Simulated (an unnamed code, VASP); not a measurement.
## One calculation of Mo, two programs

```xyz
1
Lattice="2.5303 0.0000 0.0000 -1.2652 2.1913 0.0000 0.0000 0.0000 2.5552" Properties=species:S:1:pos:R:3 pbc="T T T"
Mo    0.0000    0.0000    1.2776
```

Change from the starting cell: strain -0.0750 x Voigt [1, 1, 0, 0, 0, 0], atoms carried along.

Alike in both runs: task single point; functional r2SCAN; k mesh 18 × 18 × 18; occupations gaussian, width 0.15 eV; no spin polarisation.

```csv
,VASP,unnamed code
version,VASP 6.6.1,unnamed code
potentials or method,"VASP PAW PBE potentials, release 64 (Mo_sv)","scalar-relativistic, plane waves, PAW"
plane-wave cutoff (eV),520,500
valence electrons in the cell,14,14
```

The unnamed code gave:

| Property | Result |
| --- | --- |
| gap on the k mesh at the Fermi level (eV) | none |
| pressure (GPa) | 50.6 |
| traceless stress, the component that is largest in VASP (GPa) | -33.49 |

What did VASP give for the same quantities?

gap on the k mesh at the Fermi level (eV): none; pressure (GPa): 52.6; traceless stress, the component that is largest in VASP (GPa): -33.92.

VASP's potentials were made for PBE, not for r2SCAN. A gap of «none» marks a metal or a gap that the smearing closes. Both programs put the cell under a high pressure, so it lies far from rest at this level. With one functional, cell and mesh, what is left measures potentials, basis and numerics.

Cost of the runs:

- unnamed code: 7.8 s of wall time on 1 thread of an AMD EPYC 7R43 (Zen 3), started by `dft run input.yaml --threads 1 --pin off --max-ram 2560MiB --backend cpu --events-out ev --progress --plain --runs-dir out`.

Each time is that of a single run on a host shared with other jobs, which can slow it. A time includes anything else that the run computed. The unnamed code was a development build.
